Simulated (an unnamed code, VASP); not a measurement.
One calculation of ZrS, two programs

INCAR

```
PREC = Accurate
ENCUT = 520
EDIFF = 1E-6
ISMEAR = 0
SIGMA = 0.15
LREAL = False
LASPH = True
NELM = 60
ALGO = Normal
ISIF = 2
LWAVE = False
LCHARG = False
GGA = PS
NBANDS = 16
```

The input KPOINTS:

```
Automatic mesh
0
Gamma
  16 16 16
```

Contents of POSCAR:

```
ZrS
1.0
    0.0000000000      2.7470335963      2.4627329923
    2.5403634616      0.0000000000      2.4627329923
    2.5403634616      2.7470335963      0.0000000000
Zr S
1 1
Direct
    0.0000000000      0.0000000000      0.0000000000
    0.5000000000      0.5000000000      0.5000000000
```

Input for the unnamed code:

```yaml
crystal:
  lattice:
    - [0.0, 2.7470335963, 2.4627329923]
    - [2.5403634616, 0.0, 2.4627329923]
    - [2.5403634616, 2.7470335963, 0.0]
  atoms:
    - { symbol: Zr, position: [0.0, 0.0, 0.0] }
    - { symbol: S, position: [0.5, 0.5, 0.5] }
basis:
  ecutwfc: 420
kpoints:
  mp_grid: { grid: [16, 16, 16] }
hamiltonian:
  xc: pbesol
  pseudopotentials: { kind: paw, paw: { folder: soft_1 } }
scf:
  occupations: { method: gaussian, width: 0.15 }
output:
  forces: true
  stress: true
  eigenvalues: true
```

Change from the starting cell: strain +e along x and -e along y -0.0400, strain +e along z and -e/2 along x and y -0.0467.

Alike in both runs: task single point; functional PBEsol; k mesh 16 × 16 × 16; occupations gaussian, width 0.15 eV; no spin polarisation.

|  | VASP | unnamed code |
| --- | --- | --- |
| version | VASP 6.6.1 | unnamed code |
| potentials or method | VASP PAW PBE potentials, release 64 (Zr_sv, S) | scalar-relativistic, plane waves, PAW |
| plane-wave cutoff (eV) | 520 | 420 |
| valence electrons in the cell | 18 | 18 |

|  | VASP | unnamed code | unnamed code less VASP |
| --- | --- | --- | --- |
| gap on the k mesh at the Fermi level (eV) | none | none | - |
| pressure (GPa) | 4.4 | 4.2 | -0.20 |
| traceless stress, the component that is largest in VASP (GPa) | -16.36 | -16.27 | +0.085 |

VASP's potentials were made for PBE, not for PBEsol, and the unnamed code warns of the same on its side. A gap of «none» marks a metal or a gap that the smearing closes. With one functional, cell and mesh, what is left measures potentials, basis and numerics.

Time and hardware:

- unnamed code: 33 s of wall time on 1 thread of an Arm Neoverse N1, started by `dft run input.yaml --threads 1 --pin off --max-ram 2048MiB --backend cpu --events-out ev --progress --plain --runs-dir out`.

Each run was timed once on a host shared with other jobs, which can slow it. A time includes anything else that the run computed. The unnamed code was a development build.
